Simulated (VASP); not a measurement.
Wanted: the native input for a VASP 6.6.1 run.

```yaml
Task: single point
Functional: PBE
Potentials_or_basis: VASP PAW PBE potentials, release 64 (Ga_d, Si, S)
Cutoff: 500 eV
k_mesh: 4 × 4 × 4
Occupations: gaussian, width 0.1 eV
Spin: no spin polarisation
Dipole_correction: no
Further_INCAR_settings: ALGO = Normal; EDIFF = 1e-06; NBANDS = 26
```

The structure of Ga2SiS lies in POSCAR:

```
Ga2SiS
1.0
    4.0800130082      0.0000000000      0.0000000000
    0.0000000000      4.0800130082      0.0000000000
    0.0000000000      0.0000000000      5.3418214617
Ga Si S
2 1 1
Direct
    0.5000000000      0.0000000000      0.7696945964
    0.0000000000      0.5000000000      0.2303054036
    0.0000000000      0.0000000000      0.0000000000
    0.5000000000      0.5000000000      0.5000000000
```

These files were run (other wordings do the same):

INCAR

```
SYSTEM = Ga2SiS
PREC = Accurate
ENCUT = 500
EDIFF = 1E-6
ISMEAR = 0
SIGMA = 0.1
LREAL = .FALSE.
LASPH = .TRUE.
NELM = 120
ALGO = Normal
ISIF = 2
LWAVE = .FALSE.
LCHARG = .TRUE.
GGA = PE
LELF = .TRUE.
LVHAR = .TRUE.
NBANDS = 26
GGA_COMPAT = .FALSE.
```

KPOINTS

```
Automatic mesh
0
G
  4 4 4
  0 0 0
```

Potentials or basis: VASP PAW PBE potentials, release 64 (Ga_d, Si, S).

Command:

```bash
$ cat potpaw_PBE.64/Ga_d/POTCAR potpaw_PBE.64/Si/POTCAR potpaw_PBE.64/S/POTCAR > POTCAR
$ mpirun -np 1 vasp_std > vasp.out
```

Results of the run:

| Quantity | Value |
| --- | --- |
| Pressure | 0.4 GPa |
| Largest force | 0.027 eV/Å |
| Band gap on the k mesh | 0.36 eV (least direct gap 0.43 eV) |

Caveat: semilocal functionals underestimate gaps, and a narrow one can read as zero.

It took 54 s on 1 thread of Intel(R) Xeon(R) Processor (Emerald Rapids) (shared host), peak memory 0.2 GiB.
